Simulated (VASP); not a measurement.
# AlP (F-43m) in VASP: relaxation of cell and atoms with PBEsol

Aim: the relaxation of cell and atoms of AlP with PBEsol.

Program: VASP 6.6.1. These are calculated values, not measurements. Logs are shortened: lines on timing, memory, paths and dates and some standing lists are left out, and cuts for length are marked.

## Step 1: The cell of the first run

Symmetry: F-43m, No. 216, cubic system. The conventional cell has a = 5.178 Å, b = 5.178 Å, c = 5.178 Å, α = 90.00°, β = 90.00°, γ = 90.00°. Al (site symmetry -43m) has 4 P at 2.24 Å within 3.0 Å. P (site symmetry -43m) has 4 Al at 2.24 Å within 3.0 Å.

## Step 2: Relaxation of cell and atoms, PBEsol, target pressure 20 GPa, at which the enthalpy is minimised

INCAR reads:

```
SYSTEM = AlP
  PREC = Accurate
  ENCUT = 500
  EDIFF = 1E-7
  ISMEAR = 0
  SIGMA = 0.01
  LREAL = .FALSE.
  LASPH = .TRUE.
  NELM = 120
  ALGO = Normal
  ISIF = 3
  LWAVE = .FALSE.
  LCHARG = .FALSE.
  GGA = PS
  IBRION = 2
  NSW = 80
  EDIFFG = -0.001
  PSTRESS = 200.0
  GGA_COMPAT = .FALSE.
  NELMIN = 4
```

KPOINTS reads:

```
Automatic mesh
0
G
  10 10 10
  0 0 0
```

POSCAR reads:

```
AlP
1.0
    0.0000000000      2.5890475108      2.5890475108
    2.5890475108      0.0000000000      2.5890475108
    2.5890475108      2.5890475108      0.0000000000
Al P
1 1
Direct
    0.0000000000      0.0000000000      0.0000000000
    0.7500000000      0.7500000000      0.7500000000
```

Potentials or basis: VASP PAW PBE potentials, release 64 (Al, P).

Run with:

```console
cat potpaw_PBE.64/Al/POTCAR potpaw_PBE.64/P/POTCAR > POTCAR
mpirun -np 1 vasp_std > vasp.out
```

OUTCAR:

```text
SYSTEM = AlP
   PREC = Accurate
   ENCUT = 500
   EDIFF = 1E-7
   ISMEAR = 0
   LREAL = .FALSE.
   LASPH = .TRUE.
   NELM = 120
   ISIF = 3
   GGA = PS
   IBRION = 2
   NSW = 80
   EDIFFG = -0.001
   PSTRESS = 200.0
   NELMIN = 4

 ion  position               nearest neighbor table
   1  0.000  0.000  0.000-   2 2.24   2 2.24   2 2.24   2 2.24
   2  0.750  0.750  0.750-   1 2.24   1 2.24   1 2.24   1 2.24

  LATTYP: Found a face centered cubic cell.
 ALAT       =     5.1780950216

  Lattice vectors:

 A1 = (   0.0000000000,   2.5890475108,   2.5890475108)
 A2 = (   2.5890475108,   0.0000000000,   2.5890475108)
 A3 = (   2.5890475108,   2.5890475108,   0.0000000000)

Analysis of symmetry for initial positions (statically):
=====================================================================
 Subroutine PRICEL returns:
 Original cell was already a primitive cell.

 Routine SETGRP: Setting up the symmetry group for a
 face centered cubic supercell.

 Subroutine GETGRP returns: Found 24 space group operations
 (whereof 24 operations were pure point group operations)
 out of a pool of 48 trial point group operations.

The static configuration has the point symmetry T_d .

Analysis of symmetry for dynamics (positions and initial velocities):
=====================================================================
 Subroutine PRICEL returns:
 Original cell was already a primitive cell.

 Routine SETGRP: Setting up the symmetry group for a
 face centered cubic supercell.

 Subroutine GETGRP returns: Found 24 space group operations
 (whereof 24 operations were pure point group operations)
 out of a pool of 48 trial point group operations.

The dynamic configuration has the point symmetry T_d .

 Subroutine INISYM returns: Found 24 space group operations
 (whereof 24 operations are pure point group operations),
 and found     1 'primitive' translations

----------------------------------------------------------------------------------------

                                     Primitive cell

  volume of cell :      34.7096

  direct lattice vectors                    reciprocal lattice vectors
     0.000000000  2.589047511  2.589047511    -0.193121215  0.193121215  0.193121215
     2.589047511  0.000000000  2.589047511     0.193121215 -0.193121215  0.193121215
     2.589047511  2.589047511  0.000000000     0.193121215  0.193121215 -0.193121215

  length of vectors
     3.661466103  3.661466103  3.661466103     0.334495756  0.334495756  0.334495756

  position of ions in fractional coordinates (direct lattice)
     0.000000000  0.000000000  0.000000000
     0.750000000  0.750000000  0.750000000

  ion indices of the primitive-cell ions
   primitive index   ion index
                 1           1
                 2           2

----------------------------------------------------------------------------------------

 KPOINTS: Automatic mesh

Automatic generation of k-mesh.
 Grid dimensions read from file:
 generate k-points for:   10   10   10

 Generating k-lattice:

  Cartesian coordinates                     Fractional coordinates (reciprocal lattice)
    -0.019312121  0.019312121  0.019312121     0.100000000  0.000000000  0.000000000
     0.019312121 -0.019312121  0.019312121     0.000000000  0.100000000  0.000000000
     0.019312121  0.019312121 -0.019312121     0.000000000  0.000000000  0.100000000

  Length of vectors
     0.033449576  0.033449576  0.033449576

  Shift w.r.t. Gamma in fractional coordinates (k-lattice)
     0.000000000  0.000000000  0.000000000

 Subroutine IBZKPT returns following result:
 ===========================================

 Found     47 irreducible k-points:

 Following reciprocal coordinates:
            Coordinates               Weight
  0.000000  0.000000  0.000000      1.000000
  0.100000  0.000000  0.000000      8.000000
  0.200000  0.000000  0.000000      8.000000
  0.300000  0.000000  0.000000      8.000000
  0.400000  0.000000  0.000000      8.000000
  0.500000  0.000000  0.000000      4.000000
[... 16 lines left out ...]
  0.300000  0.300000  0.000000      6.000000
  0.400000  0.300000  0.000000     24.000000
 [... further k-points ...]
   k-points           NKPTS =     47   k-points in BZ     NKDIM =     47   number of bands    NBANDS=      8
   number of dos      NEDOS =    301   number of ions     NIONS =      2
   total plane-waves  NPLWV =  21952
   dimension x,y,z NGX =    28 NGY =   28 NGZ =   28
   dimension x,y,z NGXF=    56 NGYF=   56 NGZF=   56
   ions per type =               1   1
   NGX,Y,Z   is equivalent  to a cutoff of  12.71, 12.71, 12.71 a.u.
   NGXF,Y,Z  is equivalent  to a cutoff of  25.43, 25.43, 25.43 a.u.
 SYSTEM =  AlP
   PREC   = accura    normal or accurate (medium, high low for compatibility)
   ISTART =      0    job   : 0-new  1-cont  2-samecut
   ICHARG =      2    charge: 1-file 2-atom 10-const
   ISPIN  =      1    spin polarized calculation?
   LNONCOLLINEAR =      F non collinear calculations
   LSORBIT =      F    spin-orbit coupling
   LASPH  =      T    aspherical Exc in radial PAW
   ENCUT  =  500.0 eV  36.75 Ry    6.06 a.u.   6.68  6.68  6.68*2*pi/ulx,y,z
   NELM   =    120;   NELMIN=  4; NELMDL= -5     # of ELM steps
   EDIFF  = 0.1E-06   stopping-criterion for ELM
   LREAL  =      F    real-space projection
   EDIFFG = -.1E-02   stopping-criterion for IOM
   NSW    =     80    number of steps for IOM
   IBRION =      2    ionic relax: 0-MD 1-quasi-New 2-CG
   NFREE  =      1    steps in history (QN), initial steepest desc. (CG)
   ISIF   =      3    stress and relaxation
   ISYM   =      2    0-nonsym 1-usesym 2-fastsym
   POTIM  = 0.5000    time-step for ionic-motion
   TEBEG  =    0.0;   TEEND  =   0.0 temperature during run
   PSTRESS=  200.0 pullay stress
   NELECT =       8.0000    total number of electrons
   NUPDOWN=      -1.0000    fix difference up-down
   EMIN   =  10.00;   EMAX   =-10.00  energy-range for DOS
   EFERMI =   0.00;   METHOD = LEGACY
   ISMEAR =     0;   SIGMA  =   0.01  broadening in eV -4-tet -1-fermi 0-gaus
   EFERMI_NEDOS =   21; number of points for ismear=-14 and -15
   IALGO  =     38    algorithm
   IMIX   =      4    mixing-type and parameters
     AMIX     =   0.40;   BMIX     =  1.00
     AMIX_MAG =   1.60;   BMIX_MAG =  1.00
  volume/ion in A,a.u.               =      17.35       117.12
  Fermi-wavevector in a.u.,A,eV,Ry     =   1.003741  1.896795 13.707803  1.007495
  Thomas-Fermi vector in A             =   2.136312
   LORBIT       =      0    0 simple, 1 ext, 2 COOP (PROOUT), +10 PAW based schemes
   GGA     = PS    functional components
   LHFCALC =     F    Hartree Fock is set to
   AEXX    =    0.0000 exact exchange contribution
   IVDW    =     0    specifies the selected vdW correction
   LEPSILON=     F    determine dielectric tensor
   LRPA    =     F    only Hartree local field effects (RPA)
 conjugate gradient relaxation of ions
 non-spin polarized calculation
 Gauss-broadening in eV      SIGMA  =   0.01
  energy-cutoff  :      500.00
  volume of cell :       34.71
 maximum number of plane-waves:       903
   NGX = 13   NGY = 13   NGZ = 13

--------------------------------------- Ionic step        1  -------------------------------------------

 number of electron       8.0000000 magnetization

 Free energy of the ion-electron system (eV)
  ---------------------------------------------------
  ext. energy  EPLUGINS =         0.00000000
  ---------------------------------------------------
  free energy    TOTEN  =       -10.65557969 eV

  energy without entropy =      -10.65557969  energy(sigma->0) =      -10.65557969

------------------------ aborting loop because EDIFF is reached ----------------------------------------

  FORCE on cell =-STRESS in cart. coord.  units (eV):
  Direction    XX          YY          ZZ          XY          YZ          ZX
  --------------------------------------------------------------------------------------
  -------------------------------------------------------------------------------------
  Total        4.3456587      4.3456587      4.3456587      0.0000000      0.0000000      0.0000000
  in kB      200.5931703    200.5931703    200.5931703      0.0000000      0.0000000      0.0000000
  external PRESSURE =       0.5931703 kB  Pullay stress =     200.0000000 kB
[... 61 lines left out ...]
  enthalpy is  TOTEN    =        -6.3227676647 eV   P V=        4.3368386214

--------------------------------------- Ionic step        3  -------------------------------------------

 number of electron       8.0000000 magnetization

 Free energy of the ion-electron system (eV)
  ---------------------------------------------------
  ext. energy  EPLUGINS =         0.00000000
  ---------------------------------------------------
  free energy    TOTEN  =       -10.65704655 eV

  energy without entropy =      -10.65704655  energy(sigma->0) =      -10.65704655

 E-fermi :   6.1827     XC(G=0):  -9.9878

 val. band max:        6.1033182140   @ k =   0.0000   0.0000   0.0000
 cond. band min:       7.1827238461   @ k =   0.5000   0.5000   0.0000
 fundamental gap:      1.0794056322
 Fermi energy:         6.1827425258

 k-point     1 :       0.0000    0.0000    0.0000
  band No.  band energies     occupation
      1      -6.4172      2.00000
      2       6.1033      2.00000
      3       6.1033      2.00000
      4       6.1033      2.00000
      5      10.6821      0.00000
      6      10.8258      0.00000
      7      10.8258      0.00000
      8      10.8258      0.00000
[... 243 lines left out ...]
 k-point    24 :       0.4000    0.3000    0.0000
  band No.  band energies     occupation
      1      -4.3893      2.00000
      2       1.4494      2.00000
      3       3.6451      2.00000
      4       4.0507      2.00000
      5       8.2080      0.00000
      6       9.4380      0.00000
      7      14.9175      0.00000
      8      14.9286      0.00000

 [... further k-points ...]

------------------------ aborting loop because EDIFF is reached ----------------------------------------

  FORCE on cell =-STRESS in cart. coord.  units (eV):
  Direction    XX          YY          ZZ          XY          YZ          ZX
  --------------------------------------------------------------------------------------
  -------------------------------------------------------------------------------------
  Total        4.3353493      4.3353493      4.3353493      0.0000000      0.0000000      0.0000000
  in kB      200.0496570    200.0496570    200.0496570      0.0000000      0.0000000      0.0000000
  external PRESSURE =       0.0496570 kB  Pullay stress =     200.0000000 kB
[... 17 lines left out ...]
  FREE ENERGIE OF THE ION-ELECTRON SYSTEM (eV)
  ---------------------------------------------------
  free  energy   TOTEN  =       -10.6570465469 eV

  energy  without entropy=      -10.6570465469  energy(sigma->0) =      -10.65704655

  enthalpy is  TOTEN    =        -6.3227733982 eV   P V=        4.3342731487

 reached required accuracy - stopping structural energy minimisation
```

Wall time 18 s (1 thread of Intel Xeon Platinum 8488C (Sapphire Rapids), shared host); peak memory 0.15 GiB.

What came out:

```
Free energy                                                : -10.6570 eV
Relaxed volume                                             : 17.36 Å³/atom
Relaxed cell                                               : a = 3.662 Å, b = 3.662 Å, c = 3.662 Å, α = 60.00°, β = 60.00°, γ = 60.00°
Space group after relaxing (to 0.1 Å)                      : F-43m (No. 216)
Energy change on relaxing (the run minimises the enthalpy) : -0.7 meV/atom
Ionic steps                                                : 3
Pressure after relaxing                                    : 20.0 GPa
Band gap on the k mesh                                     : 1.08 eV (least direct gap 3.55 eV)
```

Step by step:
| step | energy change (eV) | largest force (eV/Å) | pressure (GPa) | volume (Å³) |
| --- | --- | --- | --- | --- |
| 1 | 0.0000 | 0.0000 | 20.06 | 34.71 |
| 2 | -0.0040 | 0.0000 | 19.91 | 34.74 |
| 3 | -0.0015 | 0.0000 | 20.00 | 34.72 |

Final structure:
```cif
data_structure
_symmetry_space_group_name_H-M 'P 1'
_symmetry_Int_Tables_number 1
_cell_length_a 3.6619
_cell_length_b 3.6619
_cell_length_c 3.6619
_cell_angle_alpha 60.000
_cell_angle_beta 60.000
_cell_angle_gamma 60.000
_cell_volume 34.72
loop_
_atom_site_label
_atom_site_type_symbol
_atom_site_fract_x
_atom_site_fract_y
_atom_site_fract_z
_atom_site_occupancy
Al1 Al 0.00000 0.00000 0.00000 1
P1 P 0.75000 0.75000 0.75000 1
```

Levels at points of the mesh, in eV from the valence-band top:
| k point | band 1 | band 2 | band 3 | band 4 | band 5 | band 6 | band 7 | band 8 |
| --- | --- | --- | --- | --- | --- | --- | --- | --- |
| (0.00, 0.00, 0.00) | -12.52 | 0.00 | 0.00 | 0.00 | 4.58 | 4.72 | 4.72 | 4.72 |
| (0.50, 0.00, 0.00) | -10.40 | -6.36 | -0.86 | -0.86 | 3.33 | 4.75 | 4.75 | 8.47 |
| (0.50, 0.50, 0.00) | -9.55 | -5.93 | -2.47 | -2.47 | 1.08 | 2.27 | 12.29 | 12.29 |

Caveat: the cell is relaxed towards a set pressure, so the run minimises the enthalpy, not the energy; the PAW data sets were made with another functional, which shifts forces and pressure a little.
